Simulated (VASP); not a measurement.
# TiN (Fm-3m) in VASP: single point with PBEsol

Aim: the single point of TiN with PBEsol.

All numbers are computed with VASP 6.6.1; they aren't measurements. Logs are shortened: lines on timing, memory, paths and dates and some standing lists are left out, and cuts for length are marked.

### 1 The cell of the first run

It takes space group Fm-3m (No. 225, cubic). Conventional cell: a = 4.204 Å, b = 4.204 Å, c = 4.204 Å, α = 90.00°, β = 90.00°, γ = 90.00°. Ti (site symmetry m-3m) has 6 N at 2.10 Å within 2.8 Å. N (site symmetry m-3m) has 6 Ti at 2.10 Å within 2.8 Å.

### 2 Single point, PBEsol

Contents of INCAR:

```
SYSTEM = TiN
PREC     = Accurate       ! precision mode
ENCUT    = 600            ! plane-wave cutoff, eV
EDIFF    = 1E-6           ! SCF threshold, eV
ISMEAR   = 0              ! smearing method
SIGMA    = 0.1            ! smearing width, eV
LREAL    = .False.        ! projectors in reciprocal space
LASPH    = .True.         ! aspherical terms in the spheres
NELM     = 120            ! most SCF steps
ALGO     = Normal         ! electronic algorithm
ISIF     = 2              ! what is computed and relaxed
LWAVE    = .False.        ! write WAVECAR
LCHARG   = .True.         ! write CHGCAR
GGA      = PS             ! functional
LELF     = .True.         ! ELF
LVHAR    = .True.       
NBANDS   = 16             ! bands
GGA_COMPAT= .False.
```

Contents of KPOINTS:

```
Automatic mesh
0
Gamma
  18 18 18
  0 0 0
```

Contents of POSCAR:

```
TiN
1.0
    0.0000000000      2.1019444278      2.1019444278
    2.1019444278      0.0000000000      2.1019444278
    2.1019444278      2.1019444278      0.0000000000
Ti N
1 1
Direct
    0.0000000000      0.0000000000      0.0000000000
    0.5000000000      0.5000000000      0.5000000000
```

Potentials or basis: VASP PAW PBE potentials, release 64 (Ti_sv, N).

On the command line:

```console
$ cat potpaw_PBE.64/Ti_sv/POTCAR potpaw_PBE.64/N/POTCAR > POTCAR
$ mpirun -np 1 vasp_std > vasp.out
```

OUTCAR:

```text
SYSTEM = TiN
   PREC = Accurate
   ENCUT = 600
   EDIFF = 1E-6
   ISMEAR = 0
   LREAL = .False.
   LASPH = .True.
   NELM = 120
   ISIF = 2
   GGA = PS

 ion  position               nearest neighbor table
   1  0.000  0.000  0.000-   2 2.10   2 2.10   2 2.10   2 2.10   2 2.10   2 2.10
   2  0.500  0.500  0.500-   1 2.10   1 2.10   1 2.10   1 2.10   1 2.10   1 2.10

  LATTYP: Found a face centered cubic cell.
 ALAT       =     4.2038888556

  Lattice vectors:

 A1 = (   0.0000000000,   2.1019444278,   2.1019444278)
 A2 = (   2.1019444278,   0.0000000000,   2.1019444278)
 A3 = (   2.1019444278,   2.1019444278,   0.0000000000)

Analysis of symmetry for initial positions (statically):
=====================================================================
 Subroutine PRICEL returns:
 Original cell was already a primitive cell.

 Routine SETGRP: Setting up the symmetry group for a
 face centered cubic supercell.

 Subroutine GETGRP returns: Found 48 space group operations
 (whereof 48 operations were pure point group operations)
 out of a pool of 48 trial point group operations.

The static configuration has the point symmetry O_h .

Analysis of symmetry for dynamics (positions and initial velocities):
=====================================================================
 Subroutine PRICEL returns:
 Original cell was already a primitive cell.

 Routine SETGRP: Setting up the symmetry group for a
 face centered cubic supercell.

 Subroutine GETGRP returns: Found 48 space group operations
 (whereof 48 operations were pure point group operations)
 out of a pool of 48 trial point group operations.

The dynamic configuration has the point symmetry O_h .

 Subroutine INISYM returns: Found 48 space group operations
 (whereof 48 operations are pure point group operations),
 and found     1 'primitive' translations

----------------------------------------------------------------------------------------

                                     Primitive cell

  volume of cell :      18.5735

  direct lattice vectors                    reciprocal lattice vectors
     0.000000000  2.101944428  2.101944428    -0.237874985  0.237874985  0.237874985
     2.101944428  0.000000000  2.101944428     0.237874985 -0.237874985  0.237874985
     2.101944428  2.101944428  0.000000000     0.237874985  0.237874985 -0.237874985

  length of vectors
     2.972598317  2.972598317  2.972598317     0.412011561  0.412011561  0.412011561

  position of ions in fractional coordinates (direct lattice)
     0.000000000  0.000000000  0.000000000
     0.500000000  0.500000000  0.500000000

  ion indices of the primitive-cell ions
   primitive index   ion index
                 1           1
                 2           2

----------------------------------------------------------------------------------------

 KPOINTS: Automatic mesh

Automatic generation of k-mesh.
 Grid dimensions read from file:
 generate k-points for:   18   18   18

 Generating k-lattice:

  Cartesian coordinates                     Fractional coordinates (reciprocal lattice)
    -0.013215277  0.013215277  0.013215277     0.055555556  0.000000000  0.000000000
     0.013215277 -0.013215277  0.013215277     0.000000000  0.055555556  0.000000000
     0.013215277  0.013215277 -0.013215277     0.000000000  0.000000000  0.055555556

  Length of vectors
     0.022889531  0.022889531  0.022889531

  Shift w.r.t. Gamma in fractional coordinates (k-lattice)
     0.000000000  0.000000000  0.000000000

 Subroutine IBZKPT returns following result:
 ===========================================

 Found    195 irreducible k-points:

 Following reciprocal coordinates:
            Coordinates               Weight
  0.000000  0.000000  0.000000      1.000000
  0.055556  0.000000  0.000000      8.000000
  0.111111  0.000000  0.000000      8.000000
  0.166667  0.000000  0.000000      8.000000
  0.222222  0.000000  0.000000      8.000000
  0.277778  0.000000  0.000000      8.000000
[... 16 lines left out ...]
 -0.277778  0.055556  0.000000     24.000000
 -0.222222  0.055556  0.000000     24.000000
 [... further k-points ...]
   k-points           NKPTS =    195   k-points in BZ     NKDIM =    195   number of bands    NBANDS=     16
   number of dos      NEDOS =    301   number of ions     NIONS =      2
   total plane-waves  NPLWV =  13824
   dimension x,y,z NGX =    24 NGY =   24 NGZ =   24
   dimension x,y,z NGXF=    48 NGYF=   48 NGZF=   48
   ions per type =               1   1
   NGX,Y,Z   is equivalent  to a cutoff of  13.42, 13.42, 13.42 a.u.
   NGXF,Y,Z  is equivalent  to a cutoff of  26.84, 26.84, 26.84 a.u.
 SYSTEM =  TiN
   PREC   = accura    normal or accurate (medium, high low for compatibility)
   ISTART =      0    job   : 0-new  1-cont  2-samecut
   ICHARG =      2    charge: 1-file 2-atom 10-const
   ISPIN  =      1    spin polarized calculation?
   LNONCOLLINEAR =      F non collinear calculations
   LSORBIT =      F    spin-orbit coupling
   LASPH  =      T    aspherical Exc in radial PAW
   ENCUT  =  600.0 eV  44.10 Ry    6.64 a.u.   5.94  5.94  5.94*2*pi/ulx,y,z
   NELM   =    120;   NELMIN=  2; NELMDL= -5     # of ELM steps
   EDIFF  = 0.1E-05   stopping-criterion for ELM
   LREAL  =      F    real-space projection
   EDIFFG = 0.1E-04   stopping-criterion for IOM
   NSW    =      0    number of steps for IOM
   IBRION =     -1    ionic relax: 0-MD 1-quasi-New 2-CG
   NFREE  =      0    steps in history (QN), initial steepest desc. (CG)
   ISIF   =      2    stress and relaxation
   ISYM   =      2    0-nonsym 1-usesym 2-fastsym
   POTIM  = 0.5000    time-step for ionic-motion
   TEBEG  =    0.0;   TEEND  =   0.0 temperature during run
   PSTRESS=    0.0 pullay stress
   NELECT =      17.0000    total number of electrons
   NUPDOWN=      -1.0000    fix difference up-down
   EMIN   =  10.00;   EMAX   =-10.00  energy-range for DOS
   EFERMI =   0.00;   METHOD = LEGACY
   ISMEAR =     0;   SIGMA  =   0.10  broadening in eV -4-tet -1-fermi 0-gaus
   EFERMI_NEDOS =   21; number of points for ismear=-14 and -15
   IALGO  =     38    algorithm
   IMIX   =      4    mixing-type and parameters
     AMIX     =   0.40;   BMIX     =  1.00
     AMIX_MAG =   1.60;   BMIX_MAG =  1.00
  volume/ion in A,a.u.               =       9.29        62.67
  Fermi-wavevector in a.u.,A,eV,Ry     =   1.589498  3.003715 34.375160  2.526503
  Thomas-Fermi vector in A             =   2.688338
   LORBIT       =      0    0 simple, 1 ext, 2 COOP (PROOUT), +10 PAW based schemes
   GGA     = PS    functional components
   LHFCALC =     F    Hartree Fock is set to
   AEXX    =    0.0000 exact exchange contribution
   IVDW    =     0    specifies the selected vdW correction
   LEPSILON=     F    determine dielectric tensor
   LRPA    =     F    only Hartree local field effects (RPA)
 non-spin polarized calculation
 Gauss-broadening in eV      SIGMA  =   0.10
  energy-cutoff  :      600.00
  volume of cell :       18.57
 maximum number of plane-waves:       636
   NGX = 11   NGY = 11   NGZ = 11

 number of electron      16.9999998 magnetization

 Free energy of the ion-electron system (eV)
  ---------------------------------------------------
  ext. energy  EPLUGINS =         0.00000000
  ---------------------------------------------------
  free energy    TOTEN  =       -20.78363772 eV

  energy without entropy =      -20.77962221  energy(sigma->0) =      -20.78162996

 E-fermi :  11.6750     XC(G=0): -13.3718

 val. band max:       11.6388567060   @ k =  -0.1667   0.1111   0.0000
 cond. band min:      11.6835441261   @ k =   0.4444   0.2222   0.1111
 fundamental gap:      0.0446874200
 Fermi energy:        11.6749762523

 k-point     1 :       0.0000    0.0000    0.0000
  band No.  band energies     occupation
      1     -45.8910      2.00000
      2     -21.9505      2.00000
      3     -21.9505      2.00000
      4     -21.9505      2.00000
      5      -5.5283      2.00000
      6       9.6241      2.00000
[... 8 lines left out ...]
     15      24.8145      0.00000
     16      31.7685      0.00000

 k-point     2 :       0.0556    0.0000    0.0000
  band No.  band energies     occupation
      1     -45.8877      2.00000
      2     -21.9737      2.00000
      3     -21.9524      2.00000
      4     -21.9524      2.00000
      5      -5.4642      2.00000
      6       9.2423      2.00000
[... 8 lines left out ...]
     15      24.8784      0.00000
     16      31.6698      0.00000

 k-point     3 :       0.1111    0.0000    0.0000
  band No.  band energies     occupation
      1     -45.8780      2.00000
      2     -22.0400      2.00000
      3     -21.9578      2.00000
      4     -21.9578      2.00000
      5      -5.2768      2.00000
      6       8.4341      2.00000
[... 8 lines left out ...]
     15      24.9961      0.00000
     16      31.3905      0.00000

 k-point     4 :       0.1667    0.0000    0.0000
  band No.  band energies     occupation
      1     -45.8632      2.00000
      2     -22.1402      2.00000
      3     -21.9661      2.00000
      4     -21.9661      2.00000
      5      -4.9807      2.00000
      6       7.4818      2.00000
[... 8 lines left out ...]
     15      25.0020      0.00000
     16      30.8166      0.00000
[... 324 lines left out ...]
 k-point    22 :      -0.3333    0.0556    0.0000
  band No.  band energies     occupation
      1     -45.7998      2.00000
      2     -22.5322      2.00000
      3     -22.0238      2.00000
      4     -21.9935      2.00000
      5      -3.5686      2.00000
      6       4.4721      2.00000
[... 8 lines left out ...]
     15      24.9239      0.00000
     16      27.3374      0.00000

 k-point    23 :      -0.2778    0.0556    0.0000
  band No.  band energies     occupation
      1     -45.8171      2.00000
      2     -22.4253      2.00000
      3     -22.0154      2.00000
      4     -21.9818      2.00000
      5      -3.9943      2.00000
      6       5.2307      2.00000
[... 8 lines left out ...]
     15      24.7129      0.00000
     16      28.1334      0.00000

 k-point    24 :      -0.2222    0.0556    0.0000
  band No.  band energies     occupation
      1     -45.8362      2.00000
      2     -22.3046      2.00000
      3     -22.0042      2.00000
      4     -21.9705      2.00000
      5      -4.4262      2.00000
      6       6.0949      2.00000
[... 8 lines left out ...]
     15      24.7869      0.00000
     16      28.9885      0.00000

 [... further k-points ...]

------------------------ aborting loop because EDIFF is reached ----------------------------------------

  FORCE on cell =-STRESS in cart. coord.  units (eV):
  Direction    XX          YY          ZZ          XY          YZ          ZX
  --------------------------------------------------------------------------------------
  -------------------------------------------------------------------------------------
  Total        0.0401164      0.0401164      0.0401164     -0.0000000     -0.0000000     -0.0000000
  in kB        3.4605025      3.4605025      3.4605025     -0.0000000     -0.0000000     -0.0000000
  external PRESSURE =       3.4605025 kB  Pullay stress =       0.0000000 kB

 VOLUME and BASIS-vectors are now :
 -----------------------------------------------------------------------------
  energy-cutoff  :      600.00
  volume of cell :       18.57
      direct lattice vectors                 reciprocal lattice vectors
     0.000000000  2.101944428  2.101944428    -0.237874985  0.237874985  0.237874985
     2.101944428  0.000000000  2.101944428     0.237874985 -0.237874985  0.237874985
     2.101944428  2.101944428  0.000000000     0.237874985  0.237874985 -0.237874985

 POSITION                                       TOTAL-FORCE (eV/Angst)
 -----------------------------------------------------------------------------------
      0.00000      0.00000      0.00000         0.000000     -0.000000      0.000000
      2.10194      2.10194      2.10194        -0.000000      0.000000     -0.000000
 -----------------------------------------------------------------------------------
    total drift:                                0.000000     -0.000000     -0.000000

  FREE ENERGIE OF THE ION-ELECTRON SYSTEM (eV)
  ---------------------------------------------------
  free  energy   TOTEN  =       -20.7836377156 eV

  energy  without entropy=      -20.7796222062  energy(sigma->0) =      -20.78162996
```

It took 38 s on 1 thread of Intel Xeon 8481C, shared host; peak memory 0.2 GiB.

Results:

```yaml
Free_energy: -20.7836 eV
Pressure: 0.3 GPa
Band_gap_on_the_k_mesh: zero (an odd number of electrons rules out a gap without spin polarisation)
```

Caveat: the PAW data sets were made with another functional, which shifts forces and pressure a little; an odd number of electrons without spin polarisation forces a metal; a magnetic or distorted state may lie lower.

The gap in the log of VASP goes by the Fermi energy; the results here count the filled bands.